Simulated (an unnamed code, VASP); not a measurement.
# Two plane-wave programs on Sb

Contents of INCAR:

```
SYSTEM = Sb
ALGO = Normal
EDIFF = 1E-7
ENCUT = 520
ISIF = 2
ISMEAR = -1
LASPH = .True.
LCHARG = .False.
LREAL = .False.
LWAVE = .False.
NBANDS = 8
NELM = 60
PREC = Accurate
SIGMA = 0.1
```

File KPOINTS:

```
k-points
0
Gamma
  13 13 13
  0 0 0
```

POSCAR

```
Sb
1.0
    0.0000000000      2.4034023040      2.4034023040
    2.4034023040      0.0000000000      2.4034023040
    2.4034023040      2.4034023040      0.0000000000
Sb
1
Direct
    0.0000000000      0.0000000000      0.0000000000
```

Input for the unnamed code:

```yaml
crystal:
  lattice:
    - [0.0, 2.403402304, 2.403402304]
    - [2.403402304, 0.0, 2.403402304]
    - [2.403402304, 2.403402304, 0.0]
  atoms:
    - { symbol: Sb, position: [0.0, 0.0, 0.0] }
hamiltonian:
  xc: lda
  pseudopotentials:
    kind: paw
    paw:
      Sb: "pseudopotentials/Sb.paw"
basis:
  ecutwfc: 420
  fft_grid_basis: typed
kpoints:
  mp_grid: { grid: [13, 13, 13], shift: [0, 0, 0] }
magnetization:
  spin_polarized: false
scf:
  occupations: { method: fermi_dirac, width: 0.1 }
  lower_state_search: "off"
output:
  stress: true
```

Alike in both runs: task single point; functional LDA; k mesh 13 × 13 × 13; occupations fermi-dirac, width 0.1 eV; no spin polarisation.

```csv
,VASP,unnamed code
version,VASP 6.6.1,unnamed code
potentials or method,"VASP PAW LDA potentials, release 64 (Sb), cutoff 520 eV","plane waves (420 eV) with PAW, scalar-relativistic"
valence electrons in the cell,5,15
```

|  | VASP | unnamed code | unnamed code less VASP |
| --- | --- | --- | --- |
| pressure (GPa) | -4.4 | -4.4 | -0.03 |

LDA's correlation is that of Perdew and Zunger in VASP and of Perdew and Wang (1992) in the unnamed code. VASP's potentials hold 5 valence electrons a cell and the unnamed code's 15, so a difference there can come from the potentials and not from the codes.

Spin-orbit coupling is off throughout.
